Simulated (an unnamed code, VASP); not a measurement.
Two plane-wave programs on TiN

```
CELL_PARAMETERS angstrom
2.99813 0.00000 0.00000
0.00000 2.99813 0.00000
0.00000 0.00000 18.24000
ATOMIC_POSITIONS crystal
Ti 0.00000 0.00000 0.39085
Ti 0.50000 0.50000 0.50000
Ti 0.00000 0.00000 0.60915
N 0.50000 0.50000 0.37957
N 0.00000 0.00000 0.50000
N 0.50000 0.50000 0.62043
```

Alike in both runs: functional PBE; k mesh 14 × 14 × 1; occupations gaussian, width 0.1 eV; no spin polarisation.

The unnamed code relaxed the structure, and its values are those at the end. VASP's run is a single point on that final structure, the one shown.

|  | VASP | unnamed code |
| --- | --- | --- |
| version | VASP 6.6.1 | unnamed code |
| potentials or method | VASP PAW PBE potentials, release 64 (Ti_sv, N) | scalar-relativistic, plane waves, PAW |
| plane-wave cutoff (eV) | 520 | 420 |
| valence electrons in the cell | 51 | 51 |

VASP gave:

- gap on the k mesh at the Fermi level (eV): none
- rms of the force components (eV/Å): 0.011

Problem. What did the unnamed code give for the same quantities?

Solution. gap on the k mesh at the Fermi level (eV): none; rms of the force components (eV/Å): 0.001.

A gap of «none» marks a metal or a gap that the smearing closes. The unnamed code's warnings: vacuum density over bound, xc potential rough in thin density.

Cost of the runs:

- unnamed code: 13 s of wall time on 4 threads of an Intel Xeon 6975P-C (Granite Rapids), started by `dft run input.yaml --threads 4 --pin off --max-ram 14336MiB --backend cpu --events-out ev --progress --plain --runs-dir out`.

Each run was timed once on a host shared with other jobs, which can slow it. The unnamed code's time covers its whole relaxation, of 5 steps. The unnamed code was a development build. These times show the scale of the cost.
